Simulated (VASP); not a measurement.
A run of VASP 6.6.1:

File POSCAR:

```
Rb
1.0
   -2.8359047195      2.8359047195      2.8359047195
    2.8359047195     -2.8359047195      2.8359047195
    2.8359047195      2.8359047195     -2.8359047195
Rb
1
Direct
    0.0000000000      0.0000000000      0.0000000000
```

INCAR.step1

```
PREC = Accurate ; ENCUT = 400
EDIFF = 1E-5 ; ISMEAR = -1
SIGMA = 0.1 ; LREAL = False
LASPH = True ; NELM = 120
ALGO = Normal ; ISIF = 2
LWAVE = True ; LCHARG = False
NBANDS = 10 ; GGA = PE
GGA_COMPAT = False
```

The input INCAR.step2:

```
PREC = Accurate ; ENCUT = 400
EDIFF = 1E-6 ; ISMEAR = -1
SIGMA = 0.1 ; LREAL = False
LASPH = True ; NELM = 120
ALGO = Normal ; ISIF = 2
LWAVE = False ; LCHARG = False
GGA = PE ; LHFCALC = True
HFSCREEN = 0.2079 ; PRECFOCK = Normal
NBANDS = 10 ; ISTART = 1
GGA_COMPAT = False
```

KPOINTS

```
regular mesh
0
Gamma
  4 4 4
```

Potentials or basis: VASP PAW PBE potentials, release 64 (Rb_sv).

Run with:

```sh
$ cat potpaw_PBE.64/Rb_sv/POTCAR > POTCAR
$ cp INCAR.step1 INCAR
$ mpirun -np 1 vasp_std > vasp.out
$ cp INCAR.step2 INCAR
$ mpirun -np 1 vasp_std > vasp.out
```

Hardware: 1 thread of Intel(R) Xeon(R) Processor (Emerald Rapids), with other jobs on the host.

**Question.** Estimate the wall time of this run.

**Answer.** Run time: 4.2 min on 1 thread of Intel(R) Xeon(R) Processor (Emerald Rapids), with other jobs on the host, peak memory 0.27 GiB. Counts: k points 8.
